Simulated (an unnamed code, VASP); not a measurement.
## KCl: VASP beside the unnamed code

```xyz
4
Lattice="4.3401 0.0000 0.0000 -2.1700 3.7586 0.0000 0.0000 0.0000 7.6360" Properties=species:S:1:pos:R:3 pbc="T T T"
K     0.0000    0.0000    0.0000
K     0.0000    0.0000    3.8180
Cl    0.0000    2.5057    1.9090
Cl    2.1700    1.2529    5.7270
```

Alike in both runs: task single point; functional PBE; k mesh 6 × 6 × 2; occupations fermi-dirac, width 0.05 eV; no spin polarisation.

```csv
,VASP,unnamed code
version,VASP 6.6.1,unnamed code
potentials or method,"VASP PAW PBE potentials, release 64 (K_sv, Cl)",plane waves
plane-wave cutoff (eV),500,420
valence electrons in the cell,32,32
```

VASP gave:

```
gap on the k mesh at the Fermi level (eV) : 5.12
pressure (GPa)                            : 0.8
```

Estimate the unnamed code's values.

gap on the k mesh at the Fermi level (eV): 5.13; pressure (GPa): 0.8.

Cost of the runs:

|  | VASP | unnamed code |
| --- | --- | --- |
| wall time | not given | 1.2 s |
| run on | 1 core | 4 threads |
| processor | Intel Xeon 8259CL | Arm Neoverse N1 |
| launch command | `mpirun -np 1 vasp_std > vasp.out` | `dft run input.yaml --threads 4 --pin off --max-ram 3686MiB --backend cpu --events-out ev --progress --plain --runs-dir out` |

Each run was timed once on a shared host, so it is rough. A run may also have computed things that aren't shown. The unnamed code was a development build. These times show the scale of the cost.
